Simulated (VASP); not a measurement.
A run of VASP 6.6.1:

The input INCAR:

```
SYSTEM = LiAl32
PREC     = Accurate       ! precision mode
ENCUT    = 520            ! plane-wave cutoff, eV
EDIFF    = 1E-6           ! SCF threshold, eV
ISMEAR   = 0              ! smearing method
SIGMA    = 0.05           ! smearing width, eV
LREAL    = Auto         
LASPH    = .True.         ! aspherical terms in the spheres
NELM     = 80             ! most SCF steps
ALGO     = Normal         ! electronic algorithm
ISIF     = 2              ! what is computed and relaxed
LWAVE    = .False.        ! write WAVECAR
LCHARG   = .False.        ! write CHGCAR
GGA      = PE             ! functional
NBANDS   = 72             ! bands
```

File KPOINTS:

```
regular mesh
0
Gamma
  3 3 3
  0 0 0
```

POSCAR

```
LiAl32
1.0
    8.1000000000      0.0000000000      0.0000000000
    0.0000000000      8.1000000000      0.0000000000
    0.0000000000      0.0000000000      8.1000000000
Al Li
32 1
Direct
    0.5128760494     -0.0000441975     -0.0062111111
    0.7499075309      0.2535914815      0.0053065432
    0.7501858025     -0.0000116049      0.2434112346
   -0.0128780247     -0.0000459259     -0.0062443210
    0.2500371605      0.2628788889     -0.0062497531
    0.5035314815      0.5001208642      0.0053392593
    0.7499056790      0.7464767901      0.0053435802
    0.2497958025      0.0002614815      0.1827422222
    0.4927833333      0.2425217284      0.2555337037
    0.7499095062      0.5001162963      0.2494807407
    0.5374322222      0.0002186420      0.5087267901
    0.7501950617      0.2594129630      0.5007387654
    0.7502337037     -0.0000311111      0.7600590123
   -0.0035835802      0.5001190123      0.0053098765
    0.2500354321      0.7371260494     -0.0062067901
    0.0071117284      0.2428582716      0.2552641975
    0.2500101235      0.4997646914      0.2434102469
    0.4923482716      0.7576208642      0.2558906173
   -0.0362298765      0.0002256790      0.5085466667
    0.2498225926      0.2860703704      0.5085228395
    0.5094037037      0.4997509877      0.5007598765
    0.7501970370      0.7405997531      0.5007633333
    0.2499717284      0.0000366667      0.7675454321
    0.5027520988      0.2526117284      0.7515904938
    0.7499322222      0.5000875309      0.7551427160
    0.0075404938      0.7572780247      0.2556087654
   -0.0094117284      0.4997529630      0.5007407407
    0.2498297531      0.7124034568      0.5087516049
   -0.0027780247      0.2527620988      0.7517646914
    0.2500251852      0.4997043210      0.7600603704
    0.5025620988      0.7474218519      0.7513613580
   -0.0025866667      0.7472728395      0.7515420988
    0.2508540741     -0.0010848148      0.4647051852
```

Potentials or basis: VASP PAW PBE potentials, release 64 (Al, Li_sv).

The run is started by

```console
$ cat potpaw_PBE.64/Al/POTCAR potpaw_PBE.64/Li_sv/POTCAR > POTCAR
$ mpirun -np 1 vasp_std > vasp.out
```

Hardware: 1 thread of Oxide Virtual Turin-like Processor, on a shared host.

Question: Estimate the wall time of this run.

Answer: Wall time 10 min on 1 thread of Oxide Virtual Turin-like Processor (shared host), peak memory 0.62 GiB. Counts: scf iterations 14, k points 14.
